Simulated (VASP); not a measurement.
# Hf (P6_3/mmc) in VASP: single point with PBEsol

Aim: the single point of Hf with PBEsol.

Program: VASP 6.6.1. These are calculated values, not measurements. Logs are shortened: lines on timing, memory, paths and dates and some standing lists are left out, and cuts for length are marked.

## Step 1: The cell of the first run

The structure is hexagonal, space group P6_3/mmc (No. 194). The conventional cell has a = 5.170 Å, b = 5.170 Å, c = 8.532 Å, α = 90.00°, β = 90.00°, γ = 120.00°. Within 4.2 Å of Hf (site symmetry 3m) lie 4 Hf at 3.17 to 3.19 Å.

## Step 2: Single point, PBEsol

The input, INCAR:

```
SYSTEM = Hf
ALGO = Normal ; EDIFF = 1E-7
ENCUT = 520 ; GGA = PS
ISIF = 2 ; ISMEAR = 0
LASPH = .TRUE. ; LCHARG = .FALSE.
LREAL = .FALSE. ; LWAVE = .FALSE.
NBANDS = 28 ; NELM = 80
PREC = Accurate ; SIGMA = 0.1
```

The input, KPOINTS:

```
k-points
0
G
  6 6 2
  0 0 0
```

The input, POSCAR:

```
Hf
1.0
    5.1696394067      0.0000000000      0.0000000000
   -2.5848197034      4.4770390546      0.0000000000
    0.0000000000      0.0000000000      8.5316745913
Hf
4
Direct
    0.6666666667      0.3333333333      0.0629118566
    0.3333333333      0.6666666667      0.5629118566
    0.6666666667      0.3333333333      0.4370881434
    0.3333333333      0.6666666667      0.9370881434
```

Potentials or basis: VASP PAW PBE potentials, release 64 (Hf_pv).

Launch:

```console
$ cat potpaw_PBE.64/Hf_pv/POTCAR > POTCAR
$ mpirun -np 1 vasp_std > vasp.out
```

OUTCAR:

```text
SYSTEM = Hf
   EDIFF = 1E-7
   ENCUT = 520
   GGA = PS
   ISIF = 2
   ISMEAR = 0
   LASPH = .TRUE.
   LREAL = .FALSE.
   NELM = 80
   PREC = Accurate

 ion  position               nearest neighbor table
   1  0.667  0.333  0.063-   4 3.17   4 3.17   4 3.17   3 3.19
   2  0.333  0.667  0.563-   3 3.17   3 3.17   3 3.17   4 3.19
   3  0.667  0.333  0.437-   2 3.17   2 3.17   2 3.17   1 3.19
   4  0.333  0.667  0.937-   1 3.17   1 3.17   1 3.17   2 3.19

  LATTYP: Found a hexagonal cell.
 ALAT       =     5.1696394067
 C/A-ratio  =     1.6503423005

  Lattice vectors:

 A1 = (   5.1696394067,   0.0000000000,   0.0000000000)
 A2 = (  -2.5848197034,   4.4770390546,   0.0000000000)
 A3 = (   0.0000000000,   0.0000000000,   8.5316745913)

Analysis of symmetry for initial positions (statically):
=====================================================================
 Subroutine PRICEL returns:
 Original cell was already a primitive cell.

 Routine SETGRP: Setting up the symmetry group for a
 hexagonal supercell.

 Subroutine GETGRP returns: Found 24 space group operations
 (whereof 12 operations were pure point group operations)
 out of a pool of 24 trial point group operations.

The static configuration has the point symmetry D_3d.
 The point group associated with its full space group is D_6h.

Analysis of symmetry for dynamics (positions and initial velocities):
=====================================================================
 Subroutine PRICEL returns:
 Original cell was already a primitive cell.

 Routine SETGRP: Setting up the symmetry group for a
 hexagonal supercell.

 Subroutine GETGRP returns: Found 24 space group operations
 (whereof 12 operations were pure point group operations)
 out of a pool of 24 trial point group operations.

The dynamic configuration has the point symmetry D_3d.
 The point group associated with its full space group is D_6h.

 Subroutine INISYM returns: Found 24 space group operations
 (whereof 12 operations are pure point group operations),
 and found     1 'primitive' translations

----------------------------------------------------------------------------------------

                                     Primitive cell

  volume of cell :     197.4629

  direct lattice vectors                    reciprocal lattice vectors
     5.169639407  0.000000000  0.000000000     0.193437089  0.111680956  0.000000000
    -2.584819703  4.477039055  0.000000000     0.000000000  0.223361911  0.000000000
     0.000000000  0.000000000  8.531674591     0.000000000  0.000000000  0.117210284

  length of vectors
     5.169639407  5.169639407  8.531674591     0.223361911  0.223361911  0.117210284

  position of ions in fractional coordinates (direct lattice)
     0.666666667  0.333333333  0.062911857
     0.333333333  0.666666667  0.562911857
     0.666666667  0.333333333  0.437088143
     0.333333333  0.666666667  0.937088143

  ion indices of the primitive-cell ions
   primitive index   ion index
                 1           1
                 2           2
                 3           3
                 4           4

----------------------------------------------------------------------------------------

 KPOINTS: k-points

Automatic generation of k-mesh.
 Grid dimensions read from file:
 generate k-points for:    6    6    2

 Generating k-lattice:

  Cartesian coordinates                     Fractional coordinates (reciprocal lattice)
     0.032239515  0.018613493  0.000000000     0.166666667  0.000000000  0.000000000
     0.000000000  0.037226985  0.000000000     0.000000000  0.166666667  0.000000000
     0.000000000  0.000000000  0.058605142     0.000000000  0.000000000  0.500000000

  Length of vectors
     0.037226985  0.037226985  0.058605142

  Shift w.r.t. Gamma in fractional coordinates (k-lattice)
     0.000000000  0.000000000  0.000000000

 Subroutine IBZKPT returns following result:
 ===========================================

 Found     14 irreducible k-points:

 Following reciprocal coordinates:
            Coordinates               Weight
  0.000000  0.000000  0.000000      1.000000
  0.166667 -0.000000  0.000000      6.000000
  0.333333 -0.000000  0.000000      6.000000
  0.500000 -0.000000  0.000000      3.000000
  0.166667  0.166667  0.000000      6.000000
  0.333333  0.166667  0.000000     12.000000
  0.333333  0.333333  0.000000      2.000000
  0.000000  0.000000  0.500000      1.000000
  0.166667 -0.000000  0.500000      6.000000
  0.333333 -0.000000  0.500000      6.000000
  0.500000 -0.000000  0.500000      3.000000
  0.166667  0.166667  0.500000      6.000000
  0.333333  0.166667  0.500000     12.000000
  0.333333  0.333333  0.500000      2.000000
   k-points           NKPTS =     14   k-points in BZ     NKDIM =     14   number of bands    NBANDS=     28
   number of dos      NEDOS =    301   number of ions     NIONS =      4
   total plane-waves  NPLWV = 102400
   dimension x,y,z NGX =    40 NGY =   40 NGZ =   64
   dimension x,y,z NGXF=    80 NGYF=   80 NGZF=  128
   ions per type =               4
   NGX,Y,Z   is equivalent  to a cutoff of  12.86, 12.86, 12.47 a.u.
   NGXF,Y,Z  is equivalent  to a cutoff of  25.73, 25.73, 24.94 a.u.
 SYSTEM =  Hf
   PREC   = accura    normal or accurate (medium, high low for compatibility)
   ISTART =      0    job   : 0-new  1-cont  2-samecut
   ICHARG =      2    charge: 1-file 2-atom 10-const
   ISPIN  =      1    spin polarized calculation?
   LNONCOLLINEAR =      F non collinear calculations
   LSORBIT =      F    spin-orbit coupling
   LASPH  =      T    aspherical Exc in radial PAW
   ENCUT  =  520.0 eV  38.22 Ry    6.18 a.u.   9.61  9.61 15.86*2*pi/ulx,y,z
   NELM   =     80;   NELMIN=  2; NELMDL= -5     # of ELM steps
   EDIFF  = 0.1E-06   stopping-criterion for ELM
   LREAL  =      F    real-space projection
   EDIFFG = 0.1E-05   stopping-criterion for IOM
   NSW    =      0    number of steps for IOM
   IBRION =     -1    ionic relax: 0-MD 1-quasi-New 2-CG
   NFREE  =      0    steps in history (QN), initial steepest desc. (CG)
   ISIF   =      2    stress and relaxation
   ISYM   =      2    0-nonsym 1-usesym 2-fastsym
   POTIM  = 0.5000    time-step for ionic-motion
   TEBEG  =    0.0;   TEEND  =   0.0 temperature during run
   PSTRESS=    0.0 pullay stress
   NELECT =      40.0000    total number of electrons
   NUPDOWN=      -1.0000    fix difference up-down
   EMIN   =  10.00;   EMAX   =-10.00  energy-range for DOS
   EFERMI =   0.00;   METHOD = LEGACY
   ISMEAR =     0;   SIGMA  =   0.10  broadening in eV -4-tet -1-fermi 0-gaus
   EFERMI_NEDOS =   21; number of points for ismear=-14 and -15
   IALGO  =     38    algorithm
   IMIX   =      4    mixing-type and parameters
     AMIX     =   0.40;   BMIX     =  1.00
     AMIX_MAG =   1.60;   BMIX_MAG =  1.00
  volume/ion in A,a.u.               =      49.37       333.14
  Fermi-wavevector in a.u.,A,eV,Ry     =   0.961464  1.816903 12.577402  0.924413
  Thomas-Fermi vector in A             =   2.090838
   LORBIT       =      0    0 simple, 1 ext, 2 COOP (PROOUT), +10 PAW based schemes
   GGA     = PS    functional components
   LHFCALC =     F    Hartree Fock is set to
   AEXX    =    0.0000 exact exchange contribution
   IVDW    =     0    specifies the selected vdW correction
   LEPSILON=     F    determine dielectric tensor
   LRPA    =     F    only Hartree local field effects (RPA)
 non-spin polarized calculation
 Gauss-broadening in eV      SIGMA  =   0.10
  energy-cutoff  :      520.00
  volume of cell :      197.46
 maximum number of plane-waves:      5360
 NGX is ok and might be reduce to    40
   NGX = 19   NGY = 19   NGZ = 31

 number of electron      40.0000000 magnetization

 Free energy of the ion-electron system (eV)
  ---------------------------------------------------
  ext. energy  EPLUGINS =         0.00000000
  ---------------------------------------------------
  free energy    TOTEN  =       -28.69243736 eV

  energy without entropy =      -28.61891074  energy(sigma->0) =      -28.65567405

 E-fermi :   0.1400     XC(G=0):  -7.9008

 val. band max:        0.1275129953   @ k =   0.0000   0.0000   0.5000
 cond. band min:       0.1466491036   @ k =   0.3333  -0.0000   0.0000
 fundamental gap:      0.0191361083
 Fermi energy:         0.1400126643

 k-point     1 :       0.0000    0.0000    0.0000
  band No.  band energies     occupation
      1     -31.3460      2.00000
      2     -31.3460      2.00000
      3     -31.3279      2.00000
      4     -31.3279      2.00000
      5     -31.3248      2.00000
      6     -31.3109      2.00000
[... 20 lines left out ...]
     27       1.4790      0.00000
     28       1.6641      0.00000

 k-point     2 :       0.1667   -0.0000    0.0000
  band No.  band energies     occupation
      1     -31.3593      2.00000
      2     -31.3512      2.00000
      3     -31.3331      2.00000
      4     -31.3297      2.00000
      5     -31.3230      2.00000
      6     -31.2876      2.00000
[... 20 lines left out ...]
     27       1.4343      0.00000
     28       1.7352      0.00000

 k-point     3 :       0.3333   -0.0000    0.0000
  band No.  band energies     occupation
      1     -31.3700      2.00000
      2     -31.3609      2.00000
      3     -31.3428      2.00000
      4     -31.3406      2.00000
      5     -31.3102      2.00000
      6     -31.2526      2.00000
[... 20 lines left out ...]
     27       1.5375      0.00000
     28       1.8399      0.00000

 k-point     4 :       0.5000   -0.0000    0.0000
  band No.  band energies     occupation
      1     -31.3720      2.00000
      2     -31.3655      2.00000
      3     -31.3473      2.00000
      4     -31.3470      2.00000
      5     -31.3007      2.00000
      6     -31.2345      2.00000
[... 20 lines left out ...]
     27       1.8556      0.00000
     28       1.9181      0.00000

 k-point     5 :       0.1667    0.1667    0.0000
  band No.  band energies     occupation
      1     -31.3667      2.00000
      2     -31.3608      2.00000
      3     -31.3423      2.00000
      4     -31.3375      2.00000
      5     -31.3113      2.00000
      6     -31.2598      2.00000
[... 20 lines left out ...]
     27       1.5756      0.00000
     28       1.9405      0.00000

 k-point     6 :       0.3333    0.1667    0.0000
  band No.  band energies     occupation
      1     -31.3716      2.00000
      2     -31.3662      2.00000
      3     -31.3517      2.00000
      4     -31.3482      2.00000
      5     -31.2915      2.00000
      6     -31.2280      2.00000
[... 20 lines left out ...]
     27       1.6846      0.00000
     28       1.9808      0.00000

 k-point     7 :       0.3333    0.3333    0.0000
  band No.  band energies     occupation
      1     -31.3757      2.00000
      2     -31.3589      2.00000
      3     -31.3589      2.00000
      4     -31.3575      2.00000
      5     -31.2582      2.00000
      6     -31.2582      2.00000
[... 20 lines left out ...]
     27       1.5473      0.00000
     28       1.6498      0.00000

 k-point     8 :       0.0000    0.0000    0.5000
  band No.  band energies     occupation
      1     -31.3373      2.00000
      2     -31.3373      2.00000
      3     -31.3373      2.00000
      4     -31.3373      2.00000
      5     -31.3179      2.00000
      6     -31.3179      2.00000
[... 20 lines left out ...]
     27       1.8294      0.00000
     28       1.8294      0.00000

 k-point     9 :       0.1667   -0.0000    0.5000
  band No.  band energies     occupation
      1     -31.3472      2.00000
      2     -31.3472      2.00000
      3     -31.3425      2.00000
      4     -31.3425      2.00000
      5     -31.3043      2.00000
      6     -31.3043      2.00000
[... 20 lines left out ...]
     27       1.6879      0.00000
     28       1.7011      0.00000

 k-point    10 :       0.3333   -0.0000    0.5000
  band No.  band energies     occupation
      1     -31.3557      2.00000
      2     -31.3557      2.00000
      3     -31.3522      2.00000
      4     -31.3522      2.00000
      5     -31.2889      2.00000
      6     -31.2889      2.00000
[... 20 lines left out ...]
     27       1.8063      0.00000
     28       1.8071      0.00000

 k-point    11 :       0.5000   -0.0000    0.5000
  band No.  band energies     occupation
      1     -31.3580      2.00000
      2     -31.3580      2.00000
      3     -31.3567      2.00000
      4     -31.3567      2.00000
      5     -31.2836      2.00000
      6     -31.2836      2.00000
[... 20 lines left out ...]
     27       2.0859      0.00000
     28       2.0861      0.00000

 k-point    12 :       0.1667    0.1667    0.5000
  band No.  band energies     occupation
      1     -31.3538      2.00000
      2     -31.3538      2.00000
      3     -31.3508      2.00000
      4     -31.3508      2.00000
      5     -31.2908      2.00000
      6     -31.2908      2.00000
[... 20 lines left out ...]
     27       1.5183      0.00000
     28       1.5183      0.00000

 k-point    13 :       0.3333    0.1667    0.5000
  band No.  band energies     occupation
      1     -31.3619      2.00000
      2     -31.3619      2.00000
      3     -31.3546      2.00000
      4     -31.3546      2.00000
      5     -31.2795      2.00000
      6     -31.2795      2.00000
[... 20 lines left out ...]
     27       1.6493      0.00000
     28       1.6493      0.00000

 k-point    14 :       0.3333    0.3333    0.5000
  band No.  band energies     occupation
      1     -31.3669      2.00000
      2     -31.3669      2.00000
      3     -31.3543      2.00000
      4     -31.3543      2.00000
      5     -31.2725      2.00000
      6     -31.2725      2.00000
[... 20 lines left out ...]
     27       1.6382      0.00000
     28       1.6382      0.00000

------------------------ aborting loop because EDIFF is reached ----------------------------------------

  FORCE on cell =-STRESS in cart. coord.  units (eV):
  Direction    XX          YY          ZZ          XY          YZ          ZX
  --------------------------------------------------------------------------------------
  -------------------------------------------------------------------------------------
  Total      -10.2381176    -10.2381176    -10.2541053      0.0000000      0.0000000      0.0000000
  in kB      -83.0702046    -83.0702046    -83.1999261      0.0000000      0.0000000      0.0000000
  external PRESSURE =     -83.1134451 kB  Pullay stress =       0.0000000 kB

 VOLUME and BASIS-vectors are now :
 -----------------------------------------------------------------------------
  energy-cutoff  :      520.00
  volume of cell :      197.46
      direct lattice vectors                 reciprocal lattice vectors
     5.169639407  0.000000000  0.000000000     0.193437089  0.111680956  0.000000000
    -2.584819703  4.477039055  0.000000000     0.000000000  0.223361911  0.000000000
     0.000000000  0.000000000  8.531674591     0.000000000  0.000000000  0.117210284

 POSITION                                       TOTAL-FORCE (eV/Angst)
 -----------------------------------------------------------------------------------
      2.58482      1.49235      0.53674         0.000000     -0.000000     -0.115546
     -0.00000      2.98469      4.80258        -0.000000      0.000000     -0.115546
      2.58482      1.49235      3.72909         0.000000     -0.000000      0.115546
     -0.00000      2.98469      7.99493        -0.000000      0.000000      0.115546
 -----------------------------------------------------------------------------------
    total drift:                               -0.000000      0.000000     -0.000000

  FREE ENERGIE OF THE ION-ELECTRON SYSTEM (eV)
  ---------------------------------------------------
  free  energy   TOTEN  =       -28.6924373615 eV

  energy  without entropy=      -28.6189107370  energy(sigma->0) =      -28.65567405
```

Run time: 76 s. Hardware: 1 thread of Intel Xeon Platinum 8259CL at 2.50GHz (Skylake/Cascade Lake), shared host; peak memory 0.33 GiB.

Results:

```
Free energy            : -28.6924 eV
Pressure               : -8.3 GPa
Largest force          : 0.116 eV/Å
Band gap on the k mesh : zero (bands 20 and 21 overlap by 0.25 eV)
```

Forces in eV/Å, atoms in the order of the input:
```
Hf   0.000  0.000 -0.116
Hf   0.000  0.000 -0.116
Hf   0.000  0.000  0.116
Hf   0.000  0.000  0.116
```

Caveat: the k points lie up to 0.37 Å⁻¹ apart; the PAW data sets were made with another functional, which shifts forces and pressure a little; spin-orbit coupling is left out, which moves the levels of the heavy elements.
